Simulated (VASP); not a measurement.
Set up this calculation in VASP 6.6.1, as the native input.

* Task: single point
* Functional: PBE
* Potentials or basis: VASP PAW PBE potentials, release 64 (Zn, Re, H)
* Cutoff: 520 eV
* k mesh: 16 × 16 × 10
* Occupations: gaussian, width 0.1 eV
* Spin: collinear spin
* Starting moments: [0.0, 0.54, 0.0] μB
* Dipole correction: no
* Further INCAR settings: ALGO = Normal; EDIFF = 1e-07; NBANDS = 21

The structure of ZnReH lies in POSCAR:

```
ZnReH
1.0
    2.7206257494      0.0000000000      0.0000000000
    0.0000000000      2.7206257494      0.0000000000
    0.0000000000      0.0000000000      5.1490866629
Zn Re H
1 1 1
Direct
    0.0000000000      0.0000000000      0.5000000000
    0.0000000000      0.0000000000      0.0000000000
    0.5000000000      0.5000000000      0.0000000000
```

The cell was generated, and may not be a known phase.

These files were run (other wordings do the same):

INCAR

```
SYSTEM = ZnReH
ALGO     = Normal         ! electronic algorithm
EDIFF    = 1E-7           ! SCF threshold, eV
ENCUT    = 520            ! plane-wave cutoff, eV
GGA      = PE             ! functional
ISIF     = 2              ! what is computed and relaxed
ISMEAR   = 0              ! smearing method
ISPIN    = 2              ! spin polarisation
LASPH    = .True.         ! aspherical terms in the spheres
LCHARG   = .False.        ! write CHGCAR
LMAXMIX  = 4              ! l up to which the mixer works
LORBIT   = 11             ! projections on sites
LREAL    = .False.        ! projectors in reciprocal space
LWAVE    = .False.        ! write WAVECAR
MAGMOM   = 0 0.54 0       ! initial moments
NBANDS   = 21             ! bands
NELM     = 150            ! most SCF steps
PREC     = Accurate       ! precision mode
SIGMA    = 0.1            ! smearing width, eV
```

KPOINTS

```
k-points
0
Gamma
  16 16 10
  0 0 0
```

Potentials or basis: VASP PAW PBE potentials, release 64 (Zn, Re, H).

The run is started by

```console
$ cat potpaw_PBE.64/Zn/POTCAR potpaw_PBE.64/Re/POTCAR potpaw_PBE.64/H/POTCAR > POTCAR
$ mpirun -np 1 vasp_std > vasp.out
```

It gave:

```
Pressure                                              : 0.2 GPa
Band gap on the k mesh                                : zero (filled and empty bands overlap)
Net moment                                            : 0.00 μB per cell
Valence electrons inside the program's atomic spheres : Zn 10.77; Re 5.97; H 0.57
```

Caveat: spin-orbit coupling is left out, which moves the levels of the heavy elements.

Run time: 11 min on 1 thread of Intel Xeon 8259CL (shared host), peak memory 0.44 GiB.
